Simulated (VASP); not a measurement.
Be2SeO4:

```xyz
7
Lattice="-2.1000 2.1000 4.2500 2.1000 -2.1000 4.2500 2.1000 2.1000 -4.2500" Properties=species:S:1:pos:R:3 pbc="T T T"
Be    2.1000    0.0000    2.1250
Be    0.0000    2.1000    2.1250
Se    0.0000    0.0000    0.0000
O     1.0920    1.0920    3.2300
O     1.0080    1.0080   -1.0200
O     1.0920   -1.0920    5.2700
O    -1.0920    1.0920    5.2700
```

- Program: VASP 6.6.1
- Task: relaxation of cell and atoms
- Functional: PBE
- Potentials or basis: VASP PAW PBE potentials, release 64 (Be, Se, O)
- Cutoff: 600 eV
- k mesh: 4 × 4 × 4
- Occupations: gaussian, width 0.15 eV
- Spin: no spin polarisation

At the start: pressure 13.1 GPa; volume 10.71 Å³/atom.

Question: Where does the relaxation end?

Answer: Over 12 steps the energy falls by 473.7 meV/atom and the volume is 10.30 Å³/atom (-3.8 %); space group I-42m (No. 121, to 0.1 Å) before and after.

Step by step:
```csv
step,energy change (eV),largest force (eV/Å),pressure (GPa),volume (Å³)
1,0.0000,6.5480,13.15,74.97
2,-1.7087,1.8455,-20.28,84.91
3,-2.3728,1.4559,-14.22,80.74
4,-3.1418,0.4957,-1.16,71.84
5,-3.1432,0.5062,-0.47,71.51
6,-3.2212,0.1938,1.17,71.20
7,-3.2566,0.4781,3.55,70.72
8,-3.2982,0.3547,1.33,71.66
9,-3.3093,0.2484,-0.66,72.53
10,-3.3094,0.2595,-0.45,72.43
11,-3.3151,0.1074,-0.16,72.23
12,-3.3162,0.0075,0.06,72.09
```

Final structure:
```xyz
7
Lattice="-1.9971 1.9971 4.5186 1.9971 -1.9971 4.5186 1.9971 1.9971 -4.5186" Properties=species:S:1:pos:R:3 pbc="T T T"
Be    1.9971    0.0000    2.2593
Be    0.0000    1.9971    2.2593
Se    0.0000    0.0000    0.0000
O     1.0061    1.0061    3.1595
O     0.9910    0.9910   -1.3591
O     1.0061   -1.0061    5.8777
O    -1.0061    1.0061    5.8777
```

Cost: the PBE cell relaxation behind this (7 atoms in its input) took 4.3 min of wall time on one MPI rank of Intel Xeon 8481C. Launch command: `mpirun -np 1 vasp_std > vasp.out`. The host was shared with other jobs.
